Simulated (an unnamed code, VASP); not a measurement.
# One calculation of GaP, two programs

File INCAR:

```
SYSTEM = GaP
PREC = Accurate ; ENCUT = 500
EDIFF = 1E-6 ; ISMEAR = 0
SIGMA = 0.05 ; LREAL = .FALSE.
LASPH = .TRUE. ; NELM = 120
ALGO = Normal ; ISIF = 2
LWAVE = .FALSE. ; LCHARG = .TRUE.
GGA = PE ; LELF = .TRUE.
LVHAR = .TRUE. ; NBANDS = 16
GGA_COMPAT = .FALSE.
```

KPOINTS

```
regular mesh
0
G
  8 8 8
  0 0 0
```

File POSCAR:

```
GaP
1.0
    0.0000000000      2.8041468762      2.8041468762
    2.7525368110      0.0516100652      2.7525368110
    2.7525368110      2.7525368110      0.0516100652
Ga P
1 1
Direct
    0.0000000000      0.0000000000      0.0000000000
    0.7500000000      0.7500000000      0.7500000000
```

Input for the unnamed code:

```yaml
crystal:
  lattice:
    - [0.0, 2.8041468762, 2.8041468762]
    - [2.752536811, 0.0516100652, 2.752536811]
    - [2.752536811, 2.752536811, 0.0516100652]
  atoms:
    - { symbol: Ga, position: [0.0, 0.0, 0.0] }
    - { symbol: P, position: [0.75, 0.75, 0.75] }
basis:
  ecutwfc: "44.1 Ry"
kpoints:
  mp_grid: { grid: [8, 8, 8] }
hamiltonian:
  xc: pbe
scf:
  occupations: { method: gaussian, width: 0.05 }
output:
  forces: true
  eigenvalues: true
  stress: true
```

Alike in both runs: task single point; functional PBE; k mesh 8 × 8 × 8; occupations gaussian, width 0.05 eV; no spin polarisation.

```csv
,VASP,unnamed code
version,VASP 6.6.1,unnamed code
potentials or method,"VASP PAW PBE potentials, release 64 (Ga_d, P), cutoff 500 eV","scalar-relativistic, plane waves, PAW"
valence electrons in the cell,18,18
```

The unnamed code gave:

| Item | Value |
| --- | --- |
| gap on the k mesh at the Fermi level (eV) | 1.38 |
| pressure (GPa) | 0.2 |
| traceless stress, the component that is largest in VASP (GPa) | -3.12 |
| rms of the force components (eV/Å) | 0.146 |

Problem. Which values does VASP return?

Solution. gap on the k mesh at the Fermi level (eV): 1.37; pressure (GPa): 0.2; traceless stress, the component that is largest in VASP (GPa): -3.10; rms of the force components (eV/Å): 0.144.

Atom by atom the forces differ by 0.002 eV/Å (rms over components).

Cost of the runs:

|  | unnamed code | VASP |
| --- | --- | --- |
| wall time | 12 s | not given |
| run on | 1 thread | 1 core |
| processor | Intel Xeon Platinum 8259CL (Skylake/Cascade Lake) | Intel Xeon 8259CL |
| launch command | `dft run input.yaml --threads 1 --pin off --max-ram 2560MiB --backend cpu --events-out ev --progress --plain --runs-dir out` | `mpirun -np 1 vasp_std > vasp.out` |

Each run was timed once on a shared host, so it is rough. A time includes anything else that the run computed. The unnamed code was a development build. These times show the scale of the cost.
